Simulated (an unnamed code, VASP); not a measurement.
# Two plane-wave programs on TaN

```xyz
2
Lattice="2.9606 0.0000 0.0000 -1.4803 2.5640 0.0000 0.0000 0.0000 2.7272" Properties=species:S:1:pos:R:3 pbc="T T T"
Ta    0.0000    1.7093    1.3636
N     0.0000    0.0000    0.0000
```

Alike in both runs: task single point; functional PBEsol; k mesh 18 × 18 × 16; occupations gaussian, width 0.15 eV; no spin polarisation.

|  | VASP | unnamed code |
| --- | --- | --- |
| version | VASP 6.6.1 | unnamed code |
| potentials or method | VASP PAW PBE potentials, release 64 (Ta_sv_GW, N) | scalar-relativistic, plane waves, PAW |
| plane-wave cutoff (eV) | 700 | 520 |
| valence electrons in the cell | 18 | 18 |

```csv
,VASP,unnamed code,unnamed code less VASP
gap on the k mesh at the Fermi level (eV),none,none,-
pressure (GPa),13.2,13.1,-0.09
"traceless stress, the component that is largest in VASP (GPa)",31.10,31.10,+0.001
```

VASP's potentials were made for PBE, not for PBEsol. A gap of «none» marks a metal or a gap that the smearing closes.

Neither program's run includes spin-orbit coupling.

Cost of the runs:

- unnamed code: 2.9 s of wall time on 1 thread of an AMD EPYC 9R45 (Zen 5), started by `dft run input.yaml --threads 1 --pin off --max-ram 2048MiB --backend cpu --events-out ev --progress --plain --runs-dir out`.

Each run was timed once on a host shared with other jobs, which can slow it. A time includes anything else that the run computed. The unnamed code was a development build. These times show the scale of the cost.
